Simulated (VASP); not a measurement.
Set up this calculation in VASP 6.6.1, as the native input.

```
Task                   : single point
Functional             : PBE
Potentials or basis    : VASP PAW PBE potentials, release 64 (Al, In_d, Sb, As)
Cutoff                 : 520 eV
k mesh                 : 6 × 6 × 4
Occupations            : gaussian, width 0.1 eV
Spin                   : no spin polarisation
Dipole correction      : no
Further INCAR settings : ALGO = Normal; EDIFF = 1e-06; NBANDS = 31
```

The structure of AlIn2Sb2As lies in POSCAR:

```
AlIn2Sb2As
1.0
    5.3782196583      0.0000000000      0.0000000000
   -2.6891098292      4.6576748512      0.0000000000
    0.0000000000      0.0000000000      6.0267470886
Al In Sb As
1 2 2 1
Direct
    0.0000000000      0.0000000000      0.0000000000
    0.3333333333      0.6666666667      0.4978718022
    0.6666666667      0.3333333333      0.5021281978
    0.3333333333      0.6666666667      0.9985074689
    0.6666666667      0.3333333333      0.0014925311
    0.0000000000      0.0000000000      0.5000000000
```

The cell was generated, and may not be a known phase.

One way to write it, as run:

INCAR

```
PREC = Accurate
ENCUT = 520
EDIFF = 1E-6
ISMEAR = 0
SIGMA = 0.1
LREAL = F
LASPH = T
NELM = 80
ALGO = Normal
ISIF = 2
LWAVE = F
LCHARG = F
GGA = PE
NBANDS = 31
```

KPOINTS

```
Automatic mesh
0
Gamma
  6 6 4
```

Potentials or basis: VASP PAW PBE potentials, release 64 (Al, In_d, Sb, As).

Command:

```bash
$ cat potpaw_PBE.64/Al/POTCAR potpaw_PBE.64/In_d/POTCAR potpaw_PBE.64/Sb/POTCAR potpaw_PBE.64/As/POTCAR > POTCAR
$ mpirun -np 1 vasp_std > vasp.out
```

Results of the run:

| Item | Value |
| --- | --- |
| Pressure | 0.1 GPa |
| Largest force | 0.003 eV/Å |
| Band gap on the k mesh | zero (bands 22 and 23 overlap by 2.25 eV) |

Caveat: spin-orbit coupling is left out, which moves the levels of the heavy elements.

It took 58 s on 1 thread of Intel(R) Xeon(R) 6975P-C (Granite Rapids) (shared host), peak memory 0.34 GiB.
